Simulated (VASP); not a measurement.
K, 2 atoms in the cell. The typed cell holds 2 atoms: a = 4.725 Å, b = 4.725 Å, c = 7.812 Å, α = 90.00°, β = 90.00°, γ = 117.88°. 

- Program: VASP 6.6.1
- Task: single point
- Functional: PBEsol
- Potentials or basis: VASP PAW PBE potentials, release 64 (K_sv)
- Cutoff: 520 eV
- k mesh: 10 × 10 × 6
- Occupations: gaussian, width 0.1 eV
- Spin: no spin polarisation
- Dipole correction: no
- Further INCAR settings: ALGO = Fast; EDIFF = 1e-07; NBANDS = 16

Potentials or basis: VASP PAW PBE potentials, release 64 (K_sv).

Launch:

```console
$ cat potpaw_PBE.64/K_sv/POTCAR > POTCAR
$ mpirun -np 1 vasp_std > vasp.out
```

Hardware: 1 thread of Intel(R) Xeon(R) 6975P-C (Granite Rapids), with other jobs on the host.

Question: Estimate the wall time of this run.

Answer: Run time: 6.1 min on 1 thread of Intel(R) Xeon(R) 6975P-C (Granite Rapids) (shared host), peak memory 0.7 GiB. Counts: scf iterations 15, k points 304.
